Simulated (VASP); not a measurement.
# Cs (Fm-3m) in VASP: single point with PBE

Aim: the single point of Cs with PBE.

Program: VASP 6.6.1. These are calculated values, not measurements. Logs are shortened: lines on timing, memory, paths and dates and some standing lists are left out, and cuts for length are marked.

## (1) The cell of the first run

Symmetry: Fm-3m, No. 225, cubic system. The conventional cell has a = 7.754 Å, b = 7.754 Å, c = 7.754 Å, α = 90.00°, β = 90.00°, γ = 90.00°.

This isn't the form of Cs at room conditions, which is bcc.

## (2) Single point, PBE

POSCAR reads:

```
Cs
1.0
    0.0000000000      3.8769736737      3.8769736737
    3.8769736737      0.0000000000      3.8769736737
    3.8769736737      3.8769736737      0.0000000000
Cs
1
Direct
    0.0000000000      0.0000000000      0.0000000000
```

INCAR.step1 reads:

```
ALGO     = Normal         # electronic algorithm
EDIFF    = 1E-6           # SCF threshold, eV
ENCUT    = 520            # plane-wave cutoff, eV
GGA      = PE             # functional
ISIF     = 2              # what is computed and relaxed
ISMEAR   = -1             # smearing method
LASPH    = T              # aspherical terms in the spheres
LCHARG   = T              # write CHGCAR
LREAL    = F              # projectors in reciprocal space
LWAVE    = F              # write WAVECAR
NBANDS   = 10             # bands
NELM     = 60             # most SCF steps
PREC     = Accurate       # precision mode
SIGMA    = 0.05           # smearing width, eV
```

KPOINTS.step1 reads:

```
k-points
0
Gamma
  10 10 10
```

INCAR.step2 reads:

```
ALGO     = Normal         # electronic algorithm
EDIFF    = 1E-6           # SCF threshold, eV
ENCUT    = 520            # plane-wave cutoff, eV
GGA      = PE             # functional
ICHARG   = 11             # starting density
ISIF     = 2              # what is computed and relaxed
ISMEAR   = -5             # smearing method
LASPH    = T              # aspherical terms in the spheres
LCHARG   = F              # write CHGCAR
LORBIT   = 10             # projections on sites
LREAL    = F              # projectors in reciprocal space
LWAVE    = F              # write WAVECAR
NEDOS    = 1001           # points of the DOS
NELM     = 60             # most SCF steps
PREC     = Accurate       # precision mode
SIGMA    = 0.05           # smearing width, eV
```

KPOINTS.step2 reads:

```
k-points
0
Gamma
  15 15 15
```

Potentials or basis: VASP PAW PBE potentials, release 64 (Cs_sv).

Started as:

```bash
> cat potpaw_PBE.64/Cs_sv/POTCAR > POTCAR
> cp INCAR.step1 INCAR
> cp KPOINTS.step1 KPOINTS
> mpirun -np 1 vasp_std > vasp.out
> cp INCAR.step2 INCAR
> cp KPOINTS.step2 KPOINTS
> mpirun -np 1 vasp_std > vasp.out
```

OUTCAR:

```text
EDIFF = 1E-6
   ENCUT = 520
   GGA = PE
   ICHARG = 11
   ISIF = 2
   ISMEAR = -5
   LASPH = T
   LORBIT = 10
   LREAL = F
   NELM = 60
   PREC = Accurate

 ion  position               nearest neighbor table
   1  0.000  0.000  0.000-

  LATTYP: Found a face centered cubic cell.
 ALAT       =     7.7539473474

  Lattice vectors:

 A1 = (   0.0000000000,   3.8769736737,   3.8769736737)
 A2 = (   3.8769736737,   0.0000000000,   3.8769736737)
 A3 = (   3.8769736737,   3.8769736737,   0.0000000000)

Analysis of symmetry for initial positions (statically):
=====================================================================
 Subroutine PRICEL returns:
 Original cell was already a primitive cell.

 Routine SETGRP: Setting up the symmetry group for a
 face centered cubic supercell.

 Subroutine GETGRP returns: Found 48 space group operations
 (whereof 48 operations were pure point group operations)
 out of a pool of 48 trial point group operations.

The static configuration has the point symmetry O_h .

Analysis of symmetry for dynamics (positions and initial velocities):
=====================================================================
 Subroutine PRICEL returns:
 Original cell was already a primitive cell.

 Routine SETGRP: Setting up the symmetry group for a
 face centered cubic supercell.

 Subroutine GETGRP returns: Found 48 space group operations
 (whereof 48 operations were pure point group operations)
 out of a pool of 48 trial point group operations.

The dynamic configuration has the point symmetry O_h .

 Subroutine INISYM returns: Found 48 space group operations
 (whereof 48 operations are pure point group operations),
 and found     1 'primitive' translations

----------------------------------------------------------------------------------------

                                     Primitive cell

  volume of cell :     116.5490

  direct lattice vectors                    reciprocal lattice vectors
     0.000000000  3.876973674  3.876973674    -0.128966571  0.128966571  0.128966571
     3.876973674  0.000000000  3.876973674     0.128966571 -0.128966571  0.128966571
     3.876973674  3.876973674  0.000000000     0.128966571  0.128966571 -0.128966571

  length of vectors
     5.482868750  5.482868750  5.482868750     0.223376653  0.223376653  0.223376653

  position of ions in fractional coordinates (direct lattice)
     0.000000000  0.000000000  0.000000000

  ion indices of the primitive-cell ions
   primitive index   ion index
                 1           1

----------------------------------------------------------------------------------------

 KPOINTS: k-points

Automatic generation of k-mesh.
 Grid dimensions read from file:
 generate k-points for:   15   15   15

 Generating k-lattice:

  Cartesian coordinates                     Fractional coordinates (reciprocal lattice)
    -0.008597771  0.008597771  0.008597771     0.066666667  0.000000000  0.000000000
     0.008597771 -0.008597771  0.008597771     0.000000000  0.066666667  0.000000000
     0.008597771  0.008597771 -0.008597771     0.000000000  0.000000000  0.066666667

  Length of vectors
     0.014891777  0.014891777  0.014891777

  Shift w.r.t. Gamma in fractional coordinates (k-lattice)
     0.000000000  0.000000000  0.000000000

 TETIRR: Found    484 inequivalent tetrahedra from    20250

 Subroutine IBZKPT returns following result:
 ===========================================

 Found    120 irreducible k-points:

 Following reciprocal coordinates:
            Coordinates               Weight
  0.000000  0.000000  0.000000      1.000000
  0.066667  0.000000  0.000000      8.000000
  0.133333  0.000000  0.000000      8.000000
  0.200000  0.000000  0.000000      8.000000
  0.266667  0.000000  0.000000      8.000000
  0.333333  0.000000  0.000000      8.000000
[... 16 lines left out ...]
  0.133333  0.133333  0.000000      6.000000
  0.200000  0.133333  0.000000     24.000000
 [... further k-points ...]
   k-points           NKPTS =    120   k-points in BZ     NKDIM =    120   number of bands    NBANDS=      8
   number of dos      NEDOS =   1001   number of ions     NIONS =      1
   total plane-waves  NPLWV =  74088
   dimension x,y,z NGX =    42 NGY =   42 NGZ =   42
   dimension x,y,z NGXF=    84 NGYF=   84 NGZF=   84
   ions per type =               1
   NGX,Y,Z   is equivalent  to a cutoff of  12.73, 12.73, 12.73 a.u.
   NGXF,Y,Z  is equivalent  to a cutoff of  25.47, 25.47, 25.47 a.u.
 SYSTEM =  unknown system
   PREC   = accura    normal or accurate (medium, high low for compatibility)
   ISTART =      0    job   : 0-new  1-cont  2-samecut
   ICHARG =     11    charge: 1-file 2-atom 10-const
   ISPIN  =      1    spin polarized calculation?
   LNONCOLLINEAR =      F non collinear calculations
   LSORBIT =      F    spin-orbit coupling
   LASPH  =      T    aspherical Exc in radial PAW
   ENCUT  =  520.0 eV  38.22 Ry    6.18 a.u.  10.19 10.19 10.19*2*pi/ulx,y,z
   NELM   =     60;   NELMIN=  2; NELMDL=  0     # of ELM steps
   EDIFF  = 0.1E-05   stopping-criterion for ELM
   LREAL  =      F    real-space projection
   EDIFFG = 0.1E-04   stopping-criterion for IOM
   NSW    =      0    number of steps for IOM
   IBRION =     -1    ionic relax: 0-MD 1-quasi-New 2-CG
   NFREE  =      0    steps in history (QN), initial steepest desc. (CG)
   ISIF   =      2    stress and relaxation
   ISYM   =      2    0-nonsym 1-usesym 2-fastsym
   POTIM  = 0.5000    time-step for ionic-motion
   TEBEG  =    0.0;   TEEND  =   0.0 temperature during run
   PSTRESS=    0.0 pullay stress
   NELECT =       9.0000    total number of electrons
   NUPDOWN=      -1.0000    fix difference up-down
   EMIN   =  10.00;   EMAX   =-10.00  energy-range for DOS
   EFERMI =   0.00;   METHOD = LEGACY
   ISMEAR =    -5;   SIGMA  =   0.05  broadening in eV -4-tet -1-fermi 0-gaus
   EFERMI_NEDOS =   21; number of points for ismear=-14 and -15
   IALGO  =     38    algorithm
   IMIX   =      4    mixing-type and parameters
     AMIX     =   0.40;   BMIX     =  1.00
     AMIX_MAG =   1.60;   BMIX_MAG =  1.00
  volume/ion in A,a.u.               =     116.55       786.51
  Fermi-wavevector in a.u.,A,eV,Ry     =   0.697139  1.317402  6.612473  0.486003
  Thomas-Fermi vector in A             =   1.780384
   LORBIT       =     10    0 simple, 1 ext, 2 COOP (PROOUT), +10 PAW based schemes
   GGA     = PE    functional components
   LHFCALC =     F    Hartree Fock is set to
   AEXX    =    0.0000 exact exchange contribution
   IVDW    =     0    specifies the selected vdW correction
   LEPSILON=     F    determine dielectric tensor
   LRPA    =     F    only Hartree local field effects (RPA)
 non-spin polarized calculation
 Fermi weights with tetrahedron method with Bloechl corrections
  energy-cutoff  :      520.00
  volume of cell :      116.55
 maximum number of plane-waves:      3170
 NGX is ok and might be reduce to    42

 number of electron       8.9999999 magnetization

 Free energy of the ion-electron system (eV)
  ---------------------------------------------------
  ext. energy  EPLUGINS =         0.00000000
  ---------------------------------------------------
  free energy    TOTEN  =        -0.85100198 eV

  energy without entropy =       -0.85100198  energy(sigma->0) =       -0.85100198

 E-fermi :   0.4286     XC(G=0):  -5.3726

 val. band max:        0.4345191506   @ k =  -0.4667   0.0667   0.0000
 cond. band min:       0.4252254257   @ k =  -0.2667   0.2667   0.0667
 fundamental gap:     -0.0092937248
 Fermi energy:         0.4286064936

 k-point     1 :       0.0000    0.0000    0.0000
  band No.  band energies     occupation
      1     -23.4390      2.00000
      2     -10.1856      2.00000
      3     -10.1856      2.00000
      4     -10.1856      2.00000
      5      -1.2446      2.00000
      6       2.8613      0.00000
      7       2.8613      0.00000
      8       2.8613      0.00000

 k-point     2 :       0.0667    0.0000    0.0000
  band No.  band energies     occupation
      1     -23.4387      2.00000
      2     -10.1914      2.00000
      3     -10.1864      2.00000
      4     -10.1864      2.00000
      5      -1.1985      2.00000
      6       2.7672      0.00000
      7       2.8839      0.00000
      8       2.8839      0.00000

 k-point     3 :       0.1333    0.0000    0.0000
  band No.  band energies     occupation
      1     -23.4380      2.00000
      2     -10.2077      2.00000
      3     -10.1886      2.00000
      4     -10.1886      2.00000
      5      -1.0630      2.00000
      6       2.5383      0.00000
      7       2.9366      0.00000
      8       2.9366      0.00000

 k-point     4 :       0.2000    0.0000    0.0000
  band No.  band energies     occupation
      1     -23.4370      2.00000
      2     -10.2314      2.00000
      3     -10.1918      2.00000
      4     -10.1918      2.00000
      5      -0.8466      2.00000
      6       2.2570      0.00000
      7       2.9684      0.00000
      8       2.9685      0.00000

 k-point     5 :       0.2667    0.0000    0.0000
  band No.  band energies     occupation
      1     -23.4359      2.00000
      2     -10.2583      2.00000
      3     -10.1955      2.00000
      4     -10.1955      2.00000
      5      -0.5640      2.00000
      6       1.9681      0.00000
      7       2.9288      0.00000
      8       2.9288      0.00000
[... 177 lines left out ...]
 k-point    22 :      -0.0667    0.0667    0.0000
  band No.  band energies     occupation
      1     -23.4383      2.00000
      2     -10.1995      2.00000
      3     -10.1898      2.00000
      4     -10.1867      2.00000
      5      -1.1226      2.00000
      6       2.6402      0.00000
      7       2.8981      0.00000
      8       2.9286      0.00000

 k-point    23 :       0.1333    0.1333    0.0000
  band No.  band energies     occupation
      1     -23.4377      2.00000
      2     -10.2071      2.00000
      3     -10.1935      2.00000
      4     -10.1935      2.00000
      5      -1.0029      2.00000
      6       2.4819      0.00000
      7       2.9729      0.00000
      8       2.9729      0.00000

 k-point    24 :       0.2000    0.1333    0.0000
  band No.  band energies     occupation
      1     -23.4370      2.00000
      2     -10.2225      2.00000
      3     -10.1975      2.00000
      4     -10.1965      2.00000
      5      -0.8436      2.00000
      6       2.3012      0.00000
      7       2.9695      0.00000
      8       3.0304      0.00000

 [... further k-points ...]

------------------------ aborting loop because EDIFF is reached ----------------------------------------

  FORCE on cell =-STRESS in cart. coord.  units (eV):
  Direction    XX          YY          ZZ          XY          YZ          ZX
  --------------------------------------------------------------------------------------
  -------------------------------------------------------------------------------------
  Total        0.0013302      0.0013302      0.0013302     -0.0000000      0.0000000     -0.0000000
  in kB        0.0182857      0.0182857      0.0182857     -0.0000000      0.0000000     -0.0000000
  external PRESSURE =       0.0182857 kB  Pullay stress =       0.0000000 kB

 VOLUME and BASIS-vectors are now :
 -----------------------------------------------------------------------------
  energy-cutoff  :      520.00
  volume of cell :      116.55
      direct lattice vectors                 reciprocal lattice vectors
     0.000000000  3.876973674  3.876973674    -0.128966571  0.128966571  0.128966571
     3.876973674  0.000000000  3.876973674     0.128966571 -0.128966571  0.128966571
     3.876973674  3.876973674  0.000000000     0.128966571  0.128966571 -0.128966571

 POSITION                                       TOTAL-FORCE (eV/Angst)
 -----------------------------------------------------------------------------------
      0.00000      0.00000      0.00000        -0.000000      0.000000     -0.000000
 -----------------------------------------------------------------------------------
    total drift:                               -0.000000     -0.000000     -0.000000

  FREE ENERGIE OF THE ION-ELECTRON SYSTEM (eV)
  ---------------------------------------------------
  free  energy   TOTEN  =        -0.8510019793 eV

  energy  without entropy=       -0.8510019793  energy(sigma->0) =       -0.85100198

 total charge

# of ion       s       p       d       tot
------------------------------------------
    1        1.854   4.681   0.009   6.544
```

Run time: 2.5 min. Hardware: 1 thread of Oxide Virtual Turin-like, shared host; peak memory 0.26 GiB.

Results:

| Property | Result |
| --- | --- |
| Valence electrons inside the program's atomic spheres | Cs 6.54 |

Levels at points of the mesh, in eV from the Fermi level:
| k point | band 2 | band 3 | band 4 | band 5 | band 6 | band 7 | band 8 |
| --- | --- | --- | --- | --- | --- | --- | --- |
| (0.00, 0.00, 0.00) | -10.61 | -10.61 | -10.61 | -1.67 | 2.43 | 2.43 | 2.43 |

Caveat: spin-orbit coupling is left out, which moves the levels of the heavy elements.
